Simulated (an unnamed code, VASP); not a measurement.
Two plane-wave programs on Cd4O3

```
CELL_PARAMETERS angstrom
3.27936 0.00000 0.00000
-1.63968 2.84001 0.00000
0.00000 0.00000 11.17792
ATOMIC_POSITIONS crystal
Cd 0.33333 0.66667 0.37151
Cd 0.66667 0.33333 0.62849
Cd 0.66667 0.33333 0.89505
Cd 0.33333 0.66667 0.10495
O 0.00000 0.00000 0.23633
O 0.00000 0.00000 0.76367
O 0.00000 0.00000 0.50000
```

Change from the starting cell: species swapped into the Nb3S4 type (P-3m1, No. 164).

Alike in both runs: task single point; functional PBE; k mesh 6 × 6 × 2; occupations gaussian, width 0.1 eV; collinear spin.

|  | VASP | unnamed code |
| --- | --- | --- |
| version | VASP 6.6.1 | unnamed code |
| potentials or method | VASP PAW PBE potentials, release 64 (Cd, O) | scalar-relativistic, plane waves, PAW |
| plane-wave cutoff (eV) | 600 | 420 |
| valence electrons in the cell | 66 | 98 |

```tsv
	VASP	unnamed code	unnamed code less VASP
gap on the k mesh at the Fermi level (eV)	none	none	-
pressure (GPa)	1.3	0.5	-0.78
traceless stress, the component that is largest in VASP (GPa)	-0.04	-0.16	-0.123
rms of the force components (eV/Å)	0.021	0.023	+0.0016
net moment per atom (μB)	0.00	0.00	0.000
```

Atom by atom the forces differ by 0.015 eV/Å (rms over components). A gap of «none» marks a metal or a gap that the smearing closes. VASP's potentials hold 66 valence electrons a cell and the unnamed code's 98, so a difference there can come from the potentials and not from the codes. The unnamed code's warnings: seeded moment not kept.

The k mesh is coarse, so the values compare programs but aren't converged.

Run times:

- unnamed code: 14 s of wall time on 1 thread of an Arm Neoverse V2, started by `dft run input.yaml --threads 1 --pin off --max-ram 2560MiB --backend cpu --events-out ev --progress --plain --runs-dir out`.

Each time is that of a single run on a host shared with other jobs, which can slow it. A time includes anything else that the run computed. The unnamed code was a development build. These times show the scale of the cost.
